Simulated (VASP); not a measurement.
A run of VASP 6.6.1 is set up as follows.

Contents of INCAR:

```
ALGO = Normal ; EDIFF = 1E-6
ENCUT = 500 ; GGA = PE
GGA_COMPAT = False ; ISIF = 2
ISMEAR = 0 ; LASPH = True
LCHARG = False ; LREAL = False
LWAVE = False ; NBANDS = 34
NELM = 120 ; PREC = Accurate
SIGMA = 0.1
```

File KPOINTS:

```
k-points
0
Gamma
  6 4 2
```

POSCAR

```
In3B2H3
1.0
    3.1781398399      0.0000000000      0.0000000000
   -0.0345195113      4.6673750862      0.0000000000
   -1.2157888145     -0.3008471070      8.5904468096
In B H
3 2 3
Direct
    0.8462230230      0.7705527806      0.7930885268
    0.9532623483      0.7998101354      0.1853923873
    0.3939872751      0.2793283688      0.9764920161
    0.9276523536      0.7272508416      0.5115795465
    0.4202679612      0.5747727501      0.5482303420
    0.6557264561      0.5493666192      0.4296691272
    0.8693975244      0.9694574562      0.4655331486
    0.4334830583      0.3294610482      0.5900149056
```

Potentials or basis: VASP PAW PBE potentials, release 64 (In_d, B, H).

Run with:

```sh
$ cat potpaw_PBE.64/In_d/POTCAR potpaw_PBE.64/B/POTCAR potpaw_PBE.64/H/POTCAR > POTCAR
$ mpirun -np 1 vasp_std > vasp.out
```

(1) What does it give for the pressure?

(2) What does it give for the band gap on the k mesh?

(3) What does it give for the largest force?

## Answers

(1) 0.2 GPa.

(2) zero (bands 24 and 25 overlap by 1.43 eV).

(3) 0.102 eV/Å.

Caveat: the k points lie up to 0.37 Å⁻¹ apart, too coarse for converged energies and pressures of a metal; spin-orbit coupling is left out, which moves the levels of the heavy elements.

Time and hardware: the PBE single point behind this (8 atoms in its input) took 88 s on one MPI rank of Intel Xeon Platinum 8259CL (Skylake/Cascade Lake). The host was shared, so the time is rough.
